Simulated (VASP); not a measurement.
Wanted: the native input for a VASP 6.6.1 run.

- Task: single point
- Functional: PBE
- Potentials or basis: VASP PAW PBE potentials, release 64 (Mn_sv)
- Cutoff: 680 eV
- k mesh: 8 × 8 × 8
- Occupations: gaussian, width 0.1 eV
- Spin: no spin polarisation
- Dipole correction: no
- Further INCAR settings: ALGO = Normal; EDIFF = 1e-06; NBANDS = 22

The structure of Mn lies in POSCAR:

```
Mn
1.0
    0.0000000000      3.4430467377      1.8896405588
    1.8902424323      0.0000000000      1.8896405588
    1.8902424323      3.4430467377      0.0000000000
Mn
2
Direct
    0.1549506814      0.8450493186      0.1549506814
    0.8450493186      0.1549506814      0.8450493186
```

The input as run:

INCAR

```
SYSTEM = Mn
ALGO = Normal
EDIFF = 1E-6
ENCUT = 680
GGA = PE
GGA_COMPAT = .False.
ISIF = 2
ISMEAR = 0
LASPH = .True.
LCHARG = .True.
LELF = .True.
LREAL = .False.
LVHAR = .True.
LWAVE = .False.
NBANDS = 22
NELM = 120
PREC = Accurate
SIGMA = 0.1
```

KPOINTS

```
k-points
0
Gamma
  8 8 8
  0 0 0
```

Potentials or basis: VASP PAW PBE potentials, release 64 (Mn_sv).

The run is started by

```bash
$ cat potpaw_PBE.64/Mn_sv/POTCAR > POTCAR
$ mpirun -np 1 vasp_std > vasp.out
```

Results of the run:

| Property | Result |
| --- | --- |
| Pressure | -1.1 GPa |
| Largest force | 0.036 eV/Å |
| Band gap on the k mesh | zero (bands 15 and 16 overlap by 1.74 eV) |

Caveat: the run has no spin polarisation.

Wall time 46 s on 1 thread of Intel(R) Xeon(R) Platinum 8559C (Emerald Rapids), with other jobs on the host, peak memory 0.21 GiB.
